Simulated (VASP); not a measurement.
Wanted: the native input for a VASP 6.6.1 run.

| Item | Value |
| --- | --- |
| Task | relaxation of cell and atoms |
| Functional | PBE |
| Potentials or basis | VASP PAW PBE potentials, release 64 (Si, Ni) |
| Cutoff | 600 eV |
| k mesh | 6 × 6 × 6 |
| Occupations | gaussian, width 0.1 eV |
| Spin | no spin polarisation |
| Dipole correction | no |
| Further INCAR settings | ALGO = Normal; EDIFF = 1e-07; IBRION = 2; EDIFFG = -0.04; NSW = 60; ISIF = 3 |

The structure of SiNi3 lies in POSCAR:

```
SiNi3
1.0
    3.4637400000      0.0000000000      0.0000000000
    0.0000000000      3.4637400000      0.0000000000
    0.0000000000      0.0000000000      3.4637400000
Si Ni
1 3
Direct
    0.0000000000      0.0000000000      0.0000000000
    0.0000000000      0.5000000000      0.5000000000
    0.5000000000      0.5000000000      0.0000000000
    0.5000000000      0.0000000000      0.5000000000
```

One way to write it, as run:

INCAR

```
SYSTEM = SiNi3
PREC = Accurate ; ENCUT = 600
EDIFF = 1E-7 ; ISMEAR = 0
SIGMA = 0.1 ; LREAL = .False.
LASPH = .True. ; NELM = 120
ALGO = Normal ; ISIF = 3
LWAVE = .False. ; LCHARG = .False.
GGA = PE ; IBRION = 2
NSW = 60 ; EDIFFG = -0.04
GGA_COMPAT = .False. ; NELMIN = 4
```

KPOINTS

```
Automatic mesh
0
Gamma
  6 6 6
  0 0 0
```

Potentials or basis: VASP PAW PBE potentials, release 64 (Si, Ni).

The run is started by

```sh
$ cat potpaw_PBE.64/Si/POTCAR potpaw_PBE.64/Ni/POTCAR > POTCAR
$ mpirun -np 1 vasp_std > vasp.out
```

It gave:

```
Relaxed volume                        : 10.78 Å³/atom
Relaxed cell                          : a = 3.506 Å, b = 3.506 Å, c = 3.506 Å, α = 90.00°, β = 90.00°, γ = 90.00°
Space group after relaxing (to 0.1 Å) : Pm-3m (No. 221)
Energy gained by relaxing             : 9.8 meV/atom
Ionic steps                           : 3
Pressure after relaxing               : 0.0 GPa
Band gap on the k mesh                : zero (bands 17 and 18 overlap by 0.24 eV)
```

Wall time 37 s on 1 thread of Intel Xeon 8481C, with other jobs on the host, peak memory 0.17 GiB.
